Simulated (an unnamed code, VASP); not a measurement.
# Two plane-wave programs on AlRu

The input INCAR:

```
  PREC = Accurate
  ENCUT = 520
  EDIFF = 1E-6
  ISMEAR = 0
  SIGMA = 0.15
  LREAL = F
  LASPH = T
  NELM = 100
  ALGO = Fast
  ISIF = 2
  LWAVE = F
  LCHARG = F
  GGA = PS
  NBANDS = 34
  KPAR = 4
```

KPOINTS

```
regular mesh
0
Gamma
  20 20 7
```

The input POSCAR:

```
AlRu
1.0
    0.0000000000     -2.9764078218      0.0000000000
    0.0000000000      0.0000000000     -2.9764078218
    8.9292234653     -0.4960679703     -0.4960679703
Al Ru
3 3
Direct
   -0.0416638889     -0.0416638889      0.2499833333
   -0.0972194444     -0.0972194444      0.5833166667
   -0.1527750000     -0.1527750000      0.9166500000
    0.4861138889      0.4861138889      0.0833166667
    0.4305583333      0.4305583333      0.4166500000
    0.3750027778      0.3750027778      0.7499833333
```

Input for the unnamed code:

```yaml
crystal:
  lattice:
    - [0.0, -2.9764078218, 0.0]
    - [0.0, 0.0, -2.9764078218]
    - [8.9292234653, -0.4960679703, -0.4960679703]
  atoms:
    - { symbol: Al, position: [-0.0416638889, -0.0416638889, 0.2499833333] }
    - { symbol: Al, position: [-0.0972194444, -0.0972194444, 0.5833166667] }
    - { symbol: Al, position: [-0.152775, -0.152775, 0.91665] }
    - { symbol: Ru, position: [0.4861138889, 0.4861138889, 0.0833166667] }
    - { symbol: Ru, position: [0.4305583333, 0.4305583333, 0.41665] }
    - { symbol: Ru, position: [0.3750027778, 0.3750027778, 0.7499833333] }
basis:
  ecutwfc: 420
kpoints:
  mp_grid: { grid: [20, 20, 7] }
hamiltonian:
  xc: pbesol
scf:
  occupations: { method: gaussian, width: 0.15 }
output:
  forces: true
  stress: true
  eigenvalues: true
```

Alike in both runs: task single point; functional PBEsol; k mesh 20 × 20 × 7; occupations gaussian, width 0.15 eV; no spin polarisation.

|  | VASP | unnamed code |
| --- | --- | --- |
| version | VASP 6.6.1 | unnamed code |
| potentials or method | VASP PAW PBE potentials, release 64 (Al, Ru_pv) | scalar-relativistic, plane waves, PAW |
| plane-wave cutoff (eV) | 520 | 420 |
| valence electrons in the cell | 51 | 57 |

The unnamed code gave:

```
gap on the k mesh at the Fermi level (eV)                     : none
pressure (GPa)                                                : 7.0
traceless stress, the component that is largest in VASP (GPa) : 10.91
rms of the force components (eV/Å)                            : 2.096
```

Question: What did VASP give for the same quantities?

Answer: gap on the k mesh at the Fermi level (eV): none; pressure (GPa): 7.2; traceless stress, the component that is largest in VASP (GPa): 10.98; rms of the force components (eV/Å): 2.119.

VASP's potentials were made for PBE, not for PBEsol. Atom by atom the forces differ by 0.023 eV/Å (rms over components). A gap of «none» marks a metal or a gap that the smearing closes. VASP's potentials hold 51 valence electrons a cell and the unnamed code's 57, so a difference there can come from the potentials and not from the codes.

Time and hardware:

|  | unnamed code | VASP |
| --- | --- | --- |
| wall time | 65 s | not given |
| run on | 2 threads | 4 cores (one MPI rank each) |
| processor | Intel Xeon Platinum 8259CL (Skylake/Cascade Lake) | virtual AMD Turin |
| launch command | `dft run input.yaml --threads 2 --pin off --max-ram 5120MiB --backend cpu --events-out ev --progress --plain --runs-dir out` | `mpirun -np 4 vasp_std > vasp.out` |

Each run was timed once on a host shared with other jobs, which can slow it. A time includes anything else that the run computed. The unnamed code was a development build. These times show the scale of the cost.
